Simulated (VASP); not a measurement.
Set up this calculation in VASP 6.6.1, as the native input.

```
Task                   : relaxation of shape and atoms at fixed volume
Functional             : LDA
Potentials or basis    : VASP PAW LDA potentials, release 64 (Si, O)
Cutoff                 : 600 eV
k mesh                 : 6 × 6 × 6
Occupations            : gaussian, width 0.02 eV
Spin                   : no spin polarisation
Dipole correction      : no
Further INCAR settings : ALGO = Normal; EDIFF = 1e-06; IBRION = 2; EDIFFG = -0.01; NSW = 50; ISIF = 4
```

The structure of SiO2 lies in POSCAR:

```
SiO2
1.0
    0.0000000000      4.5320426757      7.1710459427
    2.2672655980      0.0000000000      7.1710459427
    2.2672655980      4.5320426757      0.0000000000
Si O
4 8
Direct
    0.5620400196      0.5620400196      0.9379599804
    0.3120400196      0.3120400196      0.6879599804
    0.6879599804      0.6879599804      0.3120400196
    0.9379599804      0.9379599804      0.5620400196
    0.6250000000      0.1250000000      0.6250000000
    0.6250000000      0.6250000000      0.1250000000
    0.6250000000      0.6250000000      0.6250000000
    0.1250000000      0.6250000000      0.6250000000
    0.1777053767      0.8222946233      0.1777053767
    0.8222946233      0.1777053767      0.8222946233
    0.4277053767      0.0722946233      0.4277053767
    0.0722946233      0.4277053767      0.0722946233
```

The input as run:

INCAR

```
ALGO = Normal ; EDIFF = 1E-6
EDIFFG = -0.01 ; ENCUT = 600
IBRION = 2 ; ISIF = 4
ISMEAR = 0 ; LASPH = T
LCHARG = F ; LREAL = F
LWAVE = F ; NELM = 100
NSW = 50 ; PREC = Accurate
SIGMA = 0.02
```

KPOINTS

```
k-points
0
Gamma
  6 6 6
```

Potentials or basis: VASP PAW LDA potentials, release 64 (Si, O).

Launch:

```bash
$ cat potpaw_LDA.64/Si/POTCAR potpaw_LDA.64/O/POTCAR > POTCAR
$ mpirun -np 1 vasp_std > vasp.out
```

Results of the run:

| Quantity | Value |
| --- | --- |
| Energy gained by relaxing | 4.0 meV/atom |
| Ionic steps | 15 |
| Pressure after relaxing | 13.2 GPa |
| Band gap on the k mesh | 5.76 eV |

Wall time 88 min on 1 thread of Oxide Virtual Turin-like Processor, on a shared host, peak memory 0.43 GiB.
